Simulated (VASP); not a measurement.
# Co (P6_3/mmc) in VASP: further runs

The runs below take Co through single point, with LDA, PBEsol+D3(BJ).

Everything below comes from runs of VASP 6.6.1. Logs are shortened: lines on timing, memory, paths and dates and some standing lists are left out, and cuts for length are marked.

### Step 1. The cell of the first run

Symmetry: P6_3/mmc, No. 194, hexagonal system. Conventional cell: a = 2.427 Å, b = 2.427 Å, c = 3.920 Å, α = 90.00°, β = 90.00°, γ = 120.00°. Co (site symmetry -6m2) has 12 Co at 2.41 to 2.43 Å within 3.2 Å.

### Step 2. Single point, LDA, collinear spin, ferromagnetic start

The input, INCAR:

```
PREC = Accurate
ENCUT = 520
EDIFF = 1E-6
ISMEAR = -1
SIGMA = 0.1
LREAL = F
LASPH = T
NELM = 150
ALGO = Normal
ISIF = 2
LWAVE = F
LCHARG = T
ISPIN = 2
MAGMOM = 2.5 2.5
LORBIT = 11
LMAXMIX = 4
LELF = T
LVHAR = T
NBANDS = 20
```

The input, KPOINTS:

```
Automatic mesh
0
Gamma
  14 14 8
```

The input, POSCAR:

```
Co
1.0
    2.4271088385     -0.0000002817      0.0000000000
   -1.2135541753      2.1019380527      0.0000000000
    0.0000000000      0.0000000000      3.9197497622
Co
2
Direct
    0.6666666667      0.3333333333      0.2500046115
    0.3333333333      0.6666666667      0.7499953885
```

Potentials or basis: VASP PAW LDA potentials, release 64 (Co).

On the command line:

```sh
$ cat potpaw_LDA.64/Co/POTCAR > POTCAR
$ mpirun -np 1 vasp_std > vasp.out
```

OUTCAR:

```text
PREC = Accurate
   ENCUT = 520
   EDIFF = 1E-6
   ISMEAR = -1
   LREAL = F
   LASPH = T
   NELM = 150
   ISIF = 2
   ISPIN = 2
   LORBIT = 11

 ion  position               nearest neighbor table
   1  0.667  0.333  0.250-   2 2.41   2 2.41   2 2.41   2 2.41   2 2.41   2 2.41
   2  0.333  0.667  0.750-   1 2.41   1 2.41   1 2.41   1 2.41   1 2.41   1 2.41

  LATTYP: Found a hexagonal cell.
 ALAT       =     2.4271088385
 C/A-ratio  =     1.6149872227

  Lattice vectors:

 A1 = (   2.4271088385,  -0.0000002817,   0.0000000000)
 A2 = (  -1.2135541753,   2.1019380527,   0.0000000000)
 A3 = (   0.0000000000,   0.0000000000,   3.9197497622)

Analysis of symmetry for initial positions (statically):
=====================================================================
 Subroutine PRICEL returns:
 Original cell was already a primitive cell.

 Routine SETGRP: Setting up the symmetry group for a
 hexagonal supercell.

 Subroutine GETGRP returns: Found 12 space group operations
 (whereof 12 operations were pure point group operations)
 out of a pool of 24 trial point group operations.

The static configuration has the point symmetry D_3d.

Analysis of symmetry for dynamics (positions and initial velocities):
=====================================================================
 Subroutine PRICEL returns:
 Original cell was already a primitive cell.

 Routine SETGRP: Setting up the symmetry group for a
 hexagonal supercell.

 Subroutine GETGRP returns: Found 12 space group operations
 (whereof 12 operations were pure point group operations)
 out of a pool of 24 trial point group operations.

The dynamic configuration has the point symmetry D_3d.

Analysis of structural, dynamic, and magnetic symmetry:
=====================================================================
 Subroutine PRICEL returns:
 Original cell was already a primitive cell.

 Routine SETGRP: Setting up the symmetry group for a
 hexagonal supercell.

 Subroutine GETGRP returns: Found 12 space group operations
 (whereof 12 operations were pure point group operations)
 out of a pool of 24 trial point group operations.

The overall configuration has the point symmetry D_3d.

 Subroutine INISYM returns: Found 12 space group operations
 (whereof 12 operations are pure point group operations),
 and found     1 'primitive' translations

----------------------------------------------------------------------------------------

                                     Primitive cell
[... 112 lines left out ...]
  volume/ion in A,a.u.               =      10.00        67.47
  Fermi-wavevector in a.u.,A,eV,Ry     =   1.580677  2.987047 33.994704  2.498540
  Thomas-Fermi vector in A             =   2.680868
   LORBIT       =     11    0 simple, 1 ext, 2 COOP (PROOUT), +10 PAW based schemes
   GGA     = CA    functional components
   LHFCALC =     F    Hartree Fock is set to
   AEXX    =    0.0000 exact exchange contribution
   IVDW    =     0    specifies the selected vdW correction
   LEPSILON=     F    determine dielectric tensor
   LRPA    =     F    only Hartree local field effects (RPA)
 spin polarized calculation
  energy-cutoff  :      520.00
  volume of cell :       20.00
 maximum number of plane-waves:       557
   NGX =  9   NGY =  9   NGZ = 15

 number of electron      17.9999992 magnetization       2.8652794

 Free energy of the ion-electron system (eV)
  ---------------------------------------------------
  ext. energy  EPLUGINS =         0.00000000
  ---------------------------------------------------
  free energy    TOTEN  =       -16.28543892 eV

  energy without entropy =      -16.21042805  energy(sigma->0) =      -16.24793348

 E-fermi :  11.1108     XC(G=0): -14.2246

 val. band max:       11.1097878038   @ k =  -0.2143   0.5000   0.3750
 cond. band min:      11.1116749449   @ k =   0.3571   0.2857   0.3750
 fundamental gap:      0.0018871411
 Fermi energy:        11.1107662953

 spin component 1

 k-point     1 :       0.0000    0.0000    0.0000
  band No.  band energies     occupation
      1       1.7360      1.00000
      2       5.6807      1.00000
      3       8.5626      1.00000
      4       8.5850      1.00000
      5       8.5850      1.00000
      6       8.9520      1.00000
[... 541 lines left out ...]
     19      29.1366      0.00000
     20      45.2433      0.00000

 [... further k-points ...]

 spin component 2

 k-point     1 :       0.0000    0.0000    0.0000
  band No.  band energies     occupation
      1       1.9148      1.00000
      2       6.5114      1.00000
      3       9.8830      1.00000
      4       9.8975      0.99999
      5       9.8975      0.99999
      6      10.3078      0.99967
[... 541 lines left out ...]
     19      29.5519      0.00000
     20      45.5949      0.00000

 [... further k-points ...]

------------------------ aborting loop because EDIFF is reached ----------------------------------------

  FORCE on cell =-STRESS in cart. coord.  units (eV):
  Direction    XX          YY          ZZ          XY          YZ          ZX
  --------------------------------------------------------------------------------------
  -------------------------------------------------------------------------------------
  Total       -0.1598115     -0.1598115     -0.2087287      0.0000000     -0.0000000      0.0000000
  in kB      -12.8041640    -12.8041640    -16.7234242      0.0000000     -0.0000000      0.0000000
  external PRESSURE =     -14.1105841 kB  Pullay stress =       0.0000000 kB

 VOLUME and BASIS-vectors are now :
 -----------------------------------------------------------------------------
  energy-cutoff  :      520.00
  volume of cell :       20.00
      direct lattice vectors                 reciprocal lattice vectors
     2.427108839 -0.000000282  0.000000000     0.412012865  0.237875675  0.000000000
    -1.213554175  2.101938053  0.000000000     0.000000055  0.475751446  0.000000000
     0.000000000  0.000000000  3.919749762     0.000000000  0.000000000  0.255118327

 POSITION                                       TOTAL-FORCE (eV/Angst)
 -----------------------------------------------------------------------------------
      1.21355      0.70065      0.97996        -0.000000     -0.000000     -0.000342
      0.00000      1.40129      2.93979         0.000000      0.000000      0.000342
 -----------------------------------------------------------------------------------
    total drift:                                0.000000     -0.000000      0.000000

  FREE ENERGIE OF THE ION-ELECTRON SYSTEM (eV)
  ---------------------------------------------------
  free  energy   TOTEN  =       -16.2854389151 eV

  energy  without entropy=      -16.2104280457  energy(sigma->0) =      -16.24793348

 total charge

# of ion       s       p       d       tot
------------------------------------------
    1        0.523   0.590   7.340   8.453
    2        0.523   0.590   7.340   8.453
--------------------------------------------------
tot          1.047   1.179  14.679  16.906

 magnetization (x)

# of ion       s       p       d       tot
------------------------------------------
    1       -0.013  -0.038   1.476   1.426
    2       -0.013  -0.038   1.476   1.426
--------------------------------------------------
tot         -0.026  -0.075   2.952   2.852
```

stdout:

```text
POSCAR found type information on POSCAR Co
 POSCAR found :  1 types and       2 ions
 scaLAPACK will be used
 LDA part: xc-table for (Slater(with rela. corr.)+CA(PZ))
 , standard interpolation
 POSCAR, INCAR and KPOINTS ok, starting setup
 FFT: planning ... GRIDC
 FFT: planning ... GRID_SOFT
 FFT: planning ... GRID
 WAVECAR not read
 entering main loop
```

Wall time 51 s (1 thread of Intel Xeon 6975P-C (Granite Rapids), shared host); peak memory 0.19 GiB.

Results:

```
Free energy                                           : -16.2854 eV
Pressure                                              : -1.4 GPa
Net moment                                            : 2.87 μB per cell
Site moments                                          : Co +1.43 μB
Valence electrons inside the program's atomic spheres : Co 8.45
```

Levels at points of the mesh, in eV from the Fermi level:
Spin up:
```csv
k point,band 6,band 7,band 8,band 9,band 10,band 11,band 12,band 13,band 14,band 15
"(0.00, 0.00, 0.00)",-2.16,-2.16,-1.75,-1.75,-0.48,-0.48,-0.08,7.25,22.66,25.98
"(0.50, 0.00, 0.00)",-2.45,-2.07,-0.33,-0.21,-0.16,1.69,3.86,10.41,11.14,13.65
"(0.00, 0.00, 0.50)",-2.60,-2.60,-2.60,-0.83,-0.83,-0.83,-0.83,16.07,16.07,23.43
"(0.50, 0.00, 0.50)",-1.61,-0.82,-0.82,-0.23,-0.23,1.81,1.81,8.14,8.14,19.41
```
Spin down:
| k point | band 3 | band 4 | band 5 | band 6 | band 7 | band 8 | band 9 | band 10 | band 11 | band 12 |
| --- | --- | --- | --- | --- | --- | --- | --- | --- | --- | --- |
| (0.00, 0.00, 0.00) | -1.23 | -1.21 | -1.21 | -0.80 | -0.80 | -0.34 | -0.34 | 0.09 | 1.03 | 1.03 |
| (0.50, 0.00, 0.00) | -3.68 | -1.91 | -1.39 | -1.24 | -0.79 | 1.17 | 1.33 | 1.36 | 2.77 | 4.74 |
| (0.00, 0.00, 0.50) | -1.79 | -1.79 | -1.29 | -1.29 | -1.29 | -1.29 | 0.65 | 0.65 | 0.65 | 0.65 |
| (0.50, 0.00, 0.50) | -2.73 | -2.73 | -0.21 | -0.21 | 0.28 | 0.28 | 1.29 | 1.29 | 2.45 | 2.45 |

### Step 3. Single point, PBEsol+D3(BJ), collinear spin, ferromagnetic start

This run uses another cell than the first one, of 10.11 Å³/atom.

The input, INCAR:

```
SYSTEM = Co
ALGO = Normal
EDIFF = 1E-6
ENCUT = 520
GGA = PS
ISIF = 2
ISMEAR = -1
ISPIN = 2
IVDW = 12
LASPH = .True.
LCHARG = .True.
LELF = .True.
LMAXMIX = 4
LORBIT = 11
LREAL = .False.
LVHAR = .True.
LWAVE = .False.
MAGMOM = 2.5 2.5
NBANDS = 20
NELM = 150
PREC = Accurate
SIGMA = 0.1
```

The input, KPOINTS:

```
k-points
0
Gamma
  14 14 8
  0 0 0
```

The input, POSCAR:

```
Co
1.0
    2.4346031199     -0.0000002826      0.0000000000
   -1.2173013153      2.1084282913      0.0000000000
    0.0000000000      0.0000000000      3.9375108870
Co
2
Direct
    0.6666666667      0.3333333333      0.2500007064
    0.3333333333      0.6666666667      0.7499992936
```

Potentials or basis: VASP PAW PBE potentials, release 64 (Co).

On the command line:

```sh
$ cat potpaw_PBE.64/Co/POTCAR > POTCAR
$ mpirun -np 1 vasp_std > vasp.out
```

OUTCAR:

```text
SYSTEM = Co
   EDIFF = 1E-6
   ENCUT = 520
   GGA = PS
   ISIF = 2
   ISMEAR = -1
   ISPIN = 2
   IVDW = 12
   LASPH = .True.
   LORBIT = 11
   LREAL = .False.
   NELM = 150
   PREC = Accurate
 IVDW          = 12

 ion  position               nearest neighbor table
   1  0.667  0.333  0.250-   2 2.42   2 2.42   2 2.42   2 2.42   2 2.42   2 2.42
   2  0.333  0.667  0.750-   1 2.42   1 2.42   1 2.42   1 2.42   1 2.42   1 2.42

  LATTYP: Found a hexagonal cell.
 ALAT       =     2.4346031199
 C/A-ratio  =     1.6173111974

  Lattice vectors:

 A1 = (   2.4346031199,  -0.0000002826,   0.0000000000)
 A2 = (  -1.2173013153,   2.1084282913,   0.0000000000)
 A3 = (   0.0000000000,   0.0000000000,   3.9375108870)

Analysis of symmetry for initial positions (statically):
=====================================================================
 Subroutine PRICEL returns:
 Original cell was already a primitive cell.

 Routine SETGRP: Setting up the symmetry group for a
 hexagonal supercell.

 Subroutine GETGRP returns: Found 24 space group operations
 (whereof 12 operations were pure point group operations)
 out of a pool of 24 trial point group operations.

The static configuration has the point symmetry D_3d.
 The point group associated with its full space group is D_6h.

Analysis of symmetry for dynamics (positions and initial velocities):
=====================================================================
 Subroutine PRICEL returns:
 Original cell was already a primitive cell.

 Routine SETGRP: Setting up the symmetry group for a
 hexagonal supercell.

 Subroutine GETGRP returns: Found 24 space group operations
 (whereof 12 operations were pure point group operations)
 out of a pool of 24 trial point group operations.

The dynamic configuration has the point symmetry D_3d.
 The point group associated with its full space group is D_6h.

Analysis of structural, dynamic, and magnetic symmetry:
=====================================================================
 Subroutine PRICEL returns:
 Original cell was already a primitive cell.

 Routine SETGRP: Setting up the symmetry group for a
[... 150 lines left out ...]
  free energy    TOTEN  =       -15.49340554 eV

  energy without entropy =      -15.43453029  energy(sigma->0) =      -15.46396791

 E-fermi :  11.1110     XC(G=0): -14.0044

 val. band max:       11.1107077109   @ k =   0.4286   0.0000   0.2500
 cond. band min:      11.1154631302   @ k =   0.4286   0.0714   0.3750
 fundamental gap:      0.0047554193
 Fermi energy:        11.1109648197

 spin component 1

 k-point     1 :       0.0000    0.0000    0.0000
  band No.  band energies     occupation
      1       1.7147      1.00000
      2       5.6317      1.00000
      3       8.4350      1.00000
      4       8.4599      1.00000
      5       8.4599      1.00000
      6       8.8148      1.00000
[... 541 lines left out ...]
     19      28.9266      0.00000
     20      45.0351      0.00000

 [... further k-points ...]

 spin component 2

 k-point     1 :       0.0000    0.0000    0.0000
  band No.  band energies     occupation
      1       1.7831      1.00000
      2       6.5354      1.00000
      3       9.9634      0.99999
      4       9.9856      0.99999
      5       9.9856      0.99999
      6      10.3927      0.99924
[... 541 lines left out ...]
     19      29.3239      0.00000
     20      45.2896      0.00000

 [... further k-points ...]

------------------------ aborting loop because EDIFF is reached ----------------------------------------

 Edisp (eV)   -0.81726

 E8    (eV) :    -0.5409

  FORCE on cell =-STRESS in cart. coord.  units (eV):
  Direction    XX          YY          ZZ          XY          YZ          ZX
  --------------------------------------------------------------------------------------
  -------------------------------------------------------------------------------------
  Total      -0.14371    -0.14371    -0.15034     0.00000    -0.00000     0.00000
  in kB     -11.39174   -11.39174   -11.91745     0.00000    -0.00000     0.00000
  external pressure =      -11.57 kB  Pullay stress =        0.00 kB

 VOLUME and BASIS-vectors are now :
 -----------------------------------------------------------------------------
  energy-cutoff  :      520.00
  volume of cell :       20.21
      direct lattice vectors                 reciprocal lattice vectors
     2.434603120 -0.000000283  0.000000000     0.410744593  0.237143438  0.000000000
    -1.217301315  2.108428291  0.000000000     0.000000055  0.474286971  0.000000000
     0.000000000  0.000000000  3.937510887     0.000000000  0.000000000  0.253967552

 POSITION                                       TOTAL-FORCE (eV/Angst)
 -----------------------------------------------------------------------------------
      1.21730      0.70281      0.98438         0.000000     -0.000000      0.000000
      0.00000      1.40562      2.95313        -0.000000      0.000000      0.000000
 -----------------------------------------------------------------------------------
    total drift:                                0.000000     -0.000000     -0.000001

  FREE ENERGIE OF THE ION-ELECTRON SYSTEM (eV)
  ---------------------------------------------------
  free  energy   TOTEN  =       -16.3106681943 eV

  energy  without entropy=      -16.2517929453  energy(sigma->0) =      -16.28123057

 total charge

# of ion       s       p       d       tot
------------------------------------------
    1        0.519   0.589   7.312   8.420
    2        0.519   0.589   7.312   8.420
--------------------------------------------------
tot          1.038   1.178  14.624  16.840

 magnetization (x)

# of ion       s       p       d       tot
------------------------------------------
    1       -0.016  -0.052   1.591   1.524
    2       -0.016  -0.052   1.591   1.524
--------------------------------------------------
tot         -0.031  -0.103   3.182   3.047
```

stdout:

```text
POSCAR found type information on POSCAR Co
 POSCAR found :  1 types and       2 ions
 scaLAPACK will be used
 -----------------------------------------------------------------------------
|                                                                             |
|                                                                             |
|     You enforced a specific xc type in the INCAR file but a different       |
|     I HOPE YOU KNOW WHAT YOU ARE DOING!                                     |
|                                                                             |
 -----------------------------------------------------------------------------

 LDA part: xc-table for (Slater+PW92), standard interpolation
 POSCAR, INCAR and KPOINTS ok, starting setup
 FFT: planning ... GRIDC
 FFT: planning ... GRID_SOFT
 FFT: planning ... GRID
 WAVECAR not read
 entering main loop
```

Run time: 42 s. Hardware: 1 thread of Intel Xeon 6975P-C (Granite Rapids), shared host; peak memory 0.19 GiB.

Results:

```yaml
Free_energy: -16.3107 eV
Pressure: -1.2 GPa
Net_moment: 3.04 μB per cell
Site_moments: Co +1.52 μB
Valence_electrons_inside_the_program's_atomic_spheres: Co 8.42
Dispersion_energy_per_atom: -0.409 eV
```

Caveat: the PAW data sets were made with another functional, which shifts forces and pressure a little.
